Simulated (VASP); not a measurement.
# Zn12Cl in VASP: relaxation of the atoms with PBE

Aim: the relaxation of the atoms of Zn12Cl with PBE.

All numbers are computed with VASP 6.6.1; they aren't measurements. Logs are shortened: lines on timing, memory, paths and dates and some standing lists are left out, and cuts for length are marked.

## (1) The cell of the first run

The cell holds a slab with vacuum, 13 atoms: a = 5.320 Å, b = 5.320 Å, c = 17.937 Å, α = 90.00°, β = 90.00°, γ = 60.00°.

## (2) Relaxation of the atoms, PBE

Input file INCAR:

```
PREC = Accurate
ENCUT = 520
EDIFF = 1E-7
ISMEAR = -1
SIGMA = 0.15
LREAL = False
LASPH = True
NELM = 80
ALGO = Normal
ISIF = 2
LWAVE = False
LCHARG = False
GGA = PE
IBRION = 2
NSW = 45
EDIFFG = -0.08
LUSENCCL = False
```

Input file KPOINTS:

```
regular mesh
0
Gamma
  2 2 1
```

Input file POSCAR:

```
Zn12Cl
1.0
    5.3200000000      0.0000000000      0.0000000000
    2.6600000000      4.6072550000      0.0000000000
    0.0000000000      0.0000000000     17.9369600000
Zn Cl
12 1
Selective dynamics
Direct
    0.0000000000      0.0000000000      0.0557508000  F F F
    0.5000000000      0.0000000000      0.0557508000  F F F
    0.0000000000      0.5000000000      0.0557508000  F F F
    0.5000000000      0.5000000000      0.0557508000  F F F
   -0.1666667000      0.3333333000      0.1933706000  T T T
    0.3333333000      0.3333333000      0.1933706000  T T T
   -0.1666667000      0.8333333000      0.1933706000  T T T
    0.3333333000      0.8333333000      0.1933706000  T T T
    0.0000000000      0.0000000000      0.3309903000  T T T
    0.5000000000      0.0000000000      0.3309903000  T T T
    0.0000000000      0.5000000000      0.3309903000  T T T
    0.5000000000      0.5000000000      0.3309903000  T T T
    0.8244996000      0.8286895000      0.4274392000  T T T
```

Potentials or basis: VASP PAW PBE potentials, release 64 (Zn, Cl).

The run is started by

```bash
cat potpaw_PBE.64/Zn/POTCAR potpaw_PBE.64/Cl/POTCAR > POTCAR
mpirun -np 1 vasp_std > vasp.out
```

OUTCAR:

```text
PREC = Accurate
   ENCUT = 520
   EDIFF = 1E-7
   ISMEAR = -1
   LREAL = False
   LASPH = True
   NELM = 80
   ISIF = 2
   GGA = PE
   IBRION = 2
   NSW = 45
   EDIFFG = -0.08

 ion  position               nearest neighbor table
   1  0.000  0.000  0.056-   3 2.66   3 2.66   4 2.66   4 2.66   2 2.66   2 2.66   5 2.91   8 2.91
                             7 2.91
   2  0.500  0.000  0.056-   4 2.66   3 2.66   4 2.66   3 2.66   1 2.66   1 2.66   6 2.91   7 2.91
                             8 2.91
   3  0.000  0.500  0.056-   1 2.66   1 2.66   2 2.66   2 2.66   4 2.66   4 2.66   7 2.91   6 2.91
                             5 2.91
   4  0.500  0.500  0.056-   2 2.66   1 2.66   2 2.66   1 2.66   3 2.66   3 2.66   8 2.91   5 2.91
                             6 2.91
   5  0.833  0.333  0.193-   7 2.66   7 2.66   8 2.66   8 2.66   6 2.66   6 2.66   9 2.91  12 2.91
                            11 2.91   1 2.91   4 2.91   3 2.91
   6  0.333  0.333  0.193-   8 2.66   7 2.66   8 2.66   7 2.66   5 2.66   5 2.66  10 2.91  11 2.91
                            12 2.91   2 2.91   3 2.91   4 2.91
   7  0.833  0.833  0.193-   5 2.66   5 2.66   6 2.66   6 2.66   8 2.66   8 2.66  11 2.91  10 2.91
                             9 2.91   3 2.91   2 2.91   1 2.91
   8  0.333  0.833  0.193-   6 2.66   5 2.66   6 2.66   5 2.66   7 2.66   7 2.66  12 2.91   9 2.91
                            10 2.91   4 2.91   1 2.91   2 2.91
   9  0.000  0.000  0.331-  13 2.36  11 2.66  11 2.66  12 2.66  12 2.66  10 2.66  10 2.66   5 2.91
                             8 2.91   7 2.91
  10  0.500  0.000  0.331-  13 2.29  12 2.66  11 2.66  12 2.66  11 2.66   9 2.66   9 2.66   6 2.91
                             7 2.91   8 2.91
  11  0.000  0.500  0.331-  13 2.30   9 2.66   9 2.66  10 2.66  10 2.66  12 2.66  12 2.66   7 2.91
                             6 2.91   5 2.91
  12  0.500  0.500  0.331-  10 2.66   9 2.66  10 2.66   9 2.66  11 2.66  11 2.66   8 2.91   5 2.91
                             6 2.91
  13  0.824  0.829  0.427-  10 2.29  11 2.30   9 2.36

  LATTYP: Found a hexagonal cell.
 ALAT       =     5.3199998717
 C/A-ratio  =     3.3716091039

  Lattice vectors:

 A1 = (  -2.6600000000,  -4.6072550000,   0.0000000000)
 A2 = (   5.3200000000,   0.0000000000,   0.0000000000)
 A3 = (   0.0000000000,   0.0000000000,  17.9369600000)

Analysis of symmetry for initial positions (statically):
=====================================================================
 Subroutine PRICEL returns:
 Original cell was already a primitive cell.

 Routine SETGRP: Setting up the symmetry group for a
 hexagonal supercell.

 Subroutine GETGRP returns: Found  1 space group operations
 (whereof  1 operations were pure point group operations)
 out of a pool of 24 trial point group operations.

The static configuration has the point symmetry C_1 .

Analysis of symmetry for dynamics (positions and initial velocities):
=====================================================================
 Subroutine PRICEL returns:
 Original cell was already a primitive cell.

 Routine SETGRP: Setting up the symmetry group for a
 hexagonal supercell.

 Subroutine GETGRP returns: Found  1 space group operations
 (whereof  1 operations were pure point group operations)
 out of a pool of 24 trial point group operations.

The dynamic configuration has the point symmetry C_1 .

Analysis of constrained symmetry for selective dynamics:
=====================================================================
 Subroutine PRICEL returns:
 Original cell was already a primitive cell.

 Routine SETGRP: Setting up the symmetry group for a
 hexagonal supercell.

 Subroutine GETGRP returns: Found  1 space group operations
 (whereof  1 operations were pure point group operations)
 out of a pool of 24 trial point group operations.

The constrained configuration has the point symmetry C_1 .

 Subroutine INISYM returns: Found  1 space group operations
 (whereof  1 operations are pure point group operations),
 and found     1 'primitive' translations

----------------------------------------------------------------------------------------

                                     Primitive cell

  volume of cell :     439.6456

  direct lattice vectors                    reciprocal lattice vectors
[... 57 lines left out ...]
     0.000000000  0.000000000  0.000000000

 Subroutine IBZKPT returns following result:
 ===========================================

 Found      4 irreducible k-points:

 Following reciprocal coordinates:
            Coordinates               Weight
  0.000000  0.000000  0.000000      1.000000
  0.500000  0.000000  0.000000      1.000000
  0.500000  0.500000  0.000000      1.000000
  0.000000  0.500000  0.000000      1.000000
   k-points           NKPTS =      4   k-points in BZ     NKDIM =      4   number of bands    NBANDS=     90
   number of dos      NEDOS =    301   number of ions     NIONS =     13
   total plane-waves  NPLWV = 224000
   dimension x,y,z NGX =    40 NGY =   40 NGZ =  140
   dimension x,y,z NGXF=    80 NGYF=   80 NGZF=  280
   ions per type =              12   1
   NGX,Y,Z   is equivalent  to a cutoff of  12.50, 12.50, 12.98 a.u.
   NGXF,Y,Z  is equivalent  to a cutoff of  25.00, 25.00, 25.95 a.u.
 SYSTEM =  unknown system
   PREC   = accura    normal or accurate (medium, high low for compatibility)
   ISTART =      0    job   : 0-new  1-cont  2-samecut
   ICHARG =      2    charge: 1-file 2-atom 10-const
   ISPIN  =      1    spin polarized calculation?
   LNONCOLLINEAR =      F non collinear calculations
   LSORBIT =      F    spin-orbit coupling
   LASPH  =      T    aspherical Exc in radial PAW
   ENCUT  =  520.0 eV  38.22 Ry    6.18 a.u.   9.89  9.89 33.35*2*pi/ulx,y,z
   NELM   =     80;   NELMIN=  2; NELMDL= -5     # of ELM steps
   EDIFF  = 0.1E-06   stopping-criterion for ELM
   LREAL  =      F    real-space projection
   EDIFFG = -.8E-01   stopping-criterion for IOM
   NSW    =     45    number of steps for IOM
   IBRION =      2    ionic relax: 0-MD 1-quasi-New 2-CG
   NFREE  =      1    steps in history (QN), initial steepest desc. (CG)
   ISIF   =      2    stress and relaxation
   ISYM   =      2    0-nonsym 1-usesym 2-fastsym
   POTIM  = 0.5000    time-step for ionic-motion
   TEBEG  =    0.0;   TEEND  =   0.0 temperature during run
   PSTRESS=    0.0 pullay stress
   NELECT =     151.0000    total number of electrons
   NUPDOWN=      -1.0000    fix difference up-down
   EMIN   =  10.00;   EMAX   =-10.00  energy-range for DOS
   EFERMI =   0.00;   METHOD = LEGACY
   ISMEAR =    -1;   SIGMA  =   0.15  broadening in eV -4-tet -1-fermi 0-gaus
   EFERMI_NEDOS =   21; number of points for ismear=-14 and -15
   IALGO  =     38    algorithm
   IMIX   =      4    mixing-type and parameters
     AMIX     =   0.40;   BMIX     =  1.00
     AMIX_MAG =   1.60;   BMIX_MAG =  1.00
  volume/ion in A,a.u.               =      33.82       228.22
  Fermi-wavevector in a.u.,A,eV,Ry     =   1.146479  2.166532 17.883701  1.314415
  Thomas-Fermi vector in A             =   2.283164
   LORBIT       =      0    0 simple, 1 ext, 2 COOP (PROOUT), +10 PAW based schemes
   GGA     = PE    functional components
   LHFCALC =     F    Hartree Fock is set to
   AEXX    =    0.0000 exact exchange contribution
   IVDW    =     0    specifies the selected vdW correction
   LEPSILON=     F    determine dielectric tensor
   LRPA    =     F    only Hartree local field effects (RPA)
 conjugate gradient relaxation of ions
 non-spin polarized calculation
  energy-cutoff  :      520.00
  volume of cell :      439.65
 maximum number of plane-waves:     11852
 NGX is ok and might be reduce to    40

--------------------------------------- Ionic step        1  -------------------------------------------

 number of electron     150.9999942 magnetization

 Free energy of the ion-electron system (eV)
  ---------------------------------------------------
  ext. energy  EPLUGINS =         0.00000000
  ---------------------------------------------------
  free energy    TOTEN  =       -15.38447998 eV

  energy without entropy =      -15.03409680  energy(sigma->0) =      -15.20928839

------------------------ aborting loop because EDIFF is reached ----------------------------------------

  FORCE on cell =-STRESS in cart. coord.  units (eV):
  Direction    XX          YY          ZZ          XY          YZ          ZX
  --------------------------------------------------------------------------------------
  -------------------------------------------------------------------------------------
  Total        2.1519320      2.1544364     -0.2734119     -0.0142420      0.0501297      0.1781548
  in kB        7.8421728      7.8512993     -0.9963807     -0.0519014      0.1826852      0.6492402
  external PRESSURE =       4.8990305 kB  Pullay stress =       0.0000000 kB
[... 122 lines left out ...]
  FREE ENERGIE OF THE ION-ELECTRON SYSTEM (eV)
  ---------------------------------------------------
  free  energy   TOTEN  =       -15.8620501324 eV

  energy  without entropy=      -15.4928589770  energy(sigma->0) =      -15.67745455

[... ionic steps 4 to 12 ...]

--------------------------------------- Ionic step       13  -------------------------------------------

 number of electron     151.0000025 magnetization

------------------------ aborting loop because EDIFF is reached ----------------------------------------
[... 89 lines left out ...]
--------------------------------------- Ionic step       15  -------------------------------------------

 number of electron     151.0000032 magnetization

 Free energy of the ion-electron system (eV)
  ---------------------------------------------------
  ext. energy  EPLUGINS =         0.00000000
  ---------------------------------------------------
  free energy    TOTEN  =       -16.03069865 eV

  energy without entropy =      -15.66014644  energy(sigma->0) =      -15.84542254

 E-fermi :  -0.8448     XC(G=0):  -6.0335

 val. band max:       -0.9631684371   @ k =   0.5000   0.0000   0.0000
 cond. band min:      -0.5754534584   @ k =   0.5000   0.0000   0.0000
 fundamental gap:      0.3877149787
 Fermi energy:        -0.8447556006

 k-point     1 :       0.0000    0.0000    0.0000
  band No.  band energies     occupation
      1     -16.7132      2.00000
      2     -11.1548      2.00000
      3      -9.8277      2.00000
      4      -9.5969      2.00000
      5      -9.5004      2.00000
      6      -9.4737      2.00000
[... 349 lines left out ...]
     86       3.4286      0.00000
     87       4.0341      0.00000
 [bands above 87 left out]

------------------------ aborting loop because EDIFF is reached ----------------------------------------

  FORCE on cell =-STRESS in cart. coord.  units (eV):
  Direction    XX          YY          ZZ          XY          YZ          ZX
  --------------------------------------------------------------------------------------
  -------------------------------------------------------------------------------------
  Total        0.9220053      0.9151867     -0.4401398      0.0061443      0.0092559      0.0304413
  in kB        3.3600156      3.3351669     -1.6039785      0.0223914      0.0337307      0.1109356
  external PRESSURE =       1.6970680 kB  Pullay stress =       0.0000000 kB
[... 28 lines left out ...]
  FREE ENERGIE OF THE ION-ELECTRON SYSTEM (eV)
  ---------------------------------------------------
  free  energy   TOTEN  =       -16.0306986479 eV

  energy  without entropy=      -15.6601464392  energy(sigma->0) =      -15.84542254

 reached required accuracy - stopping structural energy minimisation
```

Wall time 22 min (1 × NVIDIA H100 80GB with 1 thread of Intel Xeon Platinum 8481C at 2.70GHz (Sapphire Rapids), shared host); peak memory 1.4 GiB.

Results:

| Quantity | Value |
| --- | --- |
| Free energy | -16.0307 eV |
| Energy gained by relaxing | 49.7 meV/atom |
| Ionic steps | 15 |
| Band gap on the k mesh | zero (an odd number of electrons rules out a gap without spin polarisation) |

Step by step:
```
step  energy change (eV)  largest force on free atoms (eV/Å)  pressure (GPa)
   1              0.0000                              2.8216            0.49
   2             -0.4531                              0.6467           -0.10
   3             -0.4776                              0.4392           -0.18
   4             -0.4778                              0.4441           -0.18
   5             -0.5106                              0.4055           -0.22
   6             -0.5537                              0.2762           -0.25
   7             -0.5710                              0.2466           -0.23
   8             -0.6051                              0.3260           -0.16
   9             -0.5872                              0.6203            0.07
  10             -0.6126                              0.4292           -0.10
  11             -0.6270                              0.3462           -0.05
  12             -0.6413                              0.1112            0.11
  13             -0.6414                              0.1320            0.09
  14             -0.6436                              0.0982            0.12
  15             -0.6462                              0.0397            0.17
```

Final structure:
```
Zn Cl
1.0
     5.32000    0.00000    0.00000
     2.66000    4.60726    0.00000
     0.00000    0.00000   17.93696
Zn Cl
12 1
Direct
  0.00000 0.00000 0.05575
  0.50000 0.00000 0.05575
  0.00000 0.50000 0.05575
  0.50000 0.50000 0.05575
  0.83697 0.33163 0.18460
  0.33109 0.33109 0.18437
  0.83325 0.83329 0.19821
  0.33154 0.83714 0.18455
  0.00468 0.00510 0.32238
  0.48837 0.00516 0.32313
  0.00474 0.48880 0.32304
  0.49888 0.49944 0.30523
  0.82811 0.83022 0.43484
```

Caveat: the k points lie up to 0.68 Å⁻¹ apart, too coarse for converged energies and pressures of a metal; there is no dipole correction, which matters where the two faces differ.

The gap in the log of VASP goes by the Fermi energy; the results here count the filled bands.